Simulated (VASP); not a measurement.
Set up this calculation in VASP 6.6.1, as the native input.

| Property | Result |
| --- | --- |
| Task | single point |
| Functional | r2SCAN |
| Potentials or basis | VASP PAW PBE potentials, release 64 (Ni) |
| Cutoff | 520 eV |
| k mesh | 26 × 26 × 26 |
| Occupations | gaussian, width 0.15 eV |
| Spin | collinear spin, ferromagnetic start |
| Starting moments | [0.78] μB |
| Dipole correction | no |
| Further INCAR settings | ALGO = Normal; EDIFF = 1e-07; NBANDS = 15 |

Crystal: Ni.

```
Ni
1.0
    -1.30213    1.30213    1.56255
     1.30213   -1.30213    1.56255
     1.30213    1.30213   -1.56255
Ni
1
Direct
  0.00000 0.00000 0.00000
```

This cell differs from its parent crystal: ratio of the length along z to the lengths across it x 1.2, volume and fractional coordinates fixed.

The input as run:

POSCAR

```
Ni
1.0
   -1.3021261110      1.3021261110      1.5625513332
    1.3021261110     -1.3021261110      1.5625513332
    1.3021261110      1.3021261110     -1.5625513332
Ni
1
Direct
    0.0000000000      0.0000000000      0.0000000000
```

INCAR.step1

```
SYSTEM = Ni
PREC = Accurate
ENCUT = 520
ISMEAR = 0
SIGMA = 0.15
LREAL = .FALSE.
LASPH = .TRUE.
NELM = 150
ISPIN = 2
MAGMOM = 0.78
LMAXMIX = 4
NBANDS = 15
GGA = PE
ALGO = Normal
EDIFF = 1E-4
LWAVE = .TRUE.
LCHARG = .FALSE.
```

INCAR.step2

```
SYSTEM = Ni
PREC = Accurate
ENCUT = 520
EDIFF = 1E-7
ISMEAR = 0
SIGMA = 0.15
LREAL = .FALSE.
LASPH = .TRUE.
NELM = 150
ALGO = Normal
ISIF = 2
LWAVE = .FALSE.
LCHARG = .FALSE.
ISPIN = 2
MAGMOM = 0.78
LORBIT = 11
LMAXMIX = 4
METAGGA = R2SCAN
LMIXTAU = .TRUE.
NBANDS = 15
ISTART = 1
```

KPOINTS

```
regular mesh
0
G
  26 26 26
  0 0 0
```

Potentials or basis: VASP PAW PBE potentials, release 64 (Ni).

Launch:

```sh
$ cat potpaw_PBE.64/Ni/POTCAR > POTCAR
$ cp INCAR.step1 INCAR
$ mpirun -np 1 vasp_std > vasp.out
$ cp INCAR.step2 INCAR
$ mpirun -np 1 vasp_std > vasp.out
```

Results of the run:

- Pressure: -0.3 GPa
- Net moment: 0.70 μB per cell
- Site moments: Ni +0.72 μB
- Valence electrons inside the program's atomic spheres: Ni 9.40

Caveat: the stress differs along the axes, from -4 to 7 GPa; the PAW data sets were made with another functional, which shifts forces and pressure a little.

Wall time 13 min on 1 thread of Intel(R) Xeon(R) 6975P-C (Granite Rapids) (shared host), peak memory 0.41 GiB.
